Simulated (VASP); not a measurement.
Set up this calculation in VASP 6.6.1, as the native input.

| Quantity | Value |
| --- | --- |
| Task | single point |
| Functional | PBE |
| Potentials or basis | VASP PAW PBE potentials, release 64 (Ba_sv, Ti_sv, O) |
| Cutoff | 520 eV |
| k mesh | 8 × 8 × 8 |
| Occupations | gaussian, width 0.05 eV |
| Spin | no spin polarisation |
| Dipole correction | no |
| Further INCAR settings | ALGO = Normal; EDIFF = 1e-06; NBANDS = 28 |

The structure of BaTiO3 lies in POSCAR:

```
BaTiO3
1.0
    4.0192501416      0.0000000000      0.0000000000
    0.0000000000      4.0192501416      0.0000000000
    0.0000000000      0.0000000000      4.0192501416
Ba Ti O
1 1 3
Direct
    0.4824069974      0.5175930026      0.5000000000
    0.0000000000      0.0000000000      0.0000000000
    0.5000000000      0.0000000000      0.0000000000
    0.0000000000      0.5000000000      0.0000000000
    0.0000000000      0.0000000000      0.5000000000
```

This cell differs from its parent crystal: all Ba atoms moved -0.100 Å, as atom 1 along Cartesian [1 -1 0].

The input as run:

INCAR

```
ALGO = Normal
EDIFF = 1E-6
ENCUT = 520
GGA = PE
ISIF = 2
ISMEAR = 0
LASPH = True
LCHARG = False
LREAL = False
LWAVE = False
NBANDS = 28
NELM = 80
PREC = Accurate
SIGMA = 0.05
```

KPOINTS

```
k-points
0
Gamma
  8 8 8
```

Potentials or basis: VASP PAW PBE potentials, release 64 (Ba_sv, Ti_sv, O).

Command:

```console
$ cat potpaw_PBE.64/Ba_sv/POTCAR potpaw_PBE.64/Ti_sv/POTCAR potpaw_PBE.64/O/POTCAR > POTCAR
$ mpirun -np 1 vasp_std > vasp.out
```

It gave:

```yaml
Pressure: 2.0 GPa
Largest_force: 0.639 eV/Å
Band_gap_on_the_k_mesh: 1.72 eV (least direct gap 1.87 eV)
```

Caveat: the cell differs from its parent crystal (all Ba atoms moved -0.100 Å, as atom 1 along Cartesian [1 -1 0]); spin-orbit coupling is left out, which moves the levels of the heavy elements.

Wall time 85 s on 1 thread of Intel(R) Xeon(R) 6975P-C (Granite Rapids), on a shared host, peak memory 0.31 GiB.
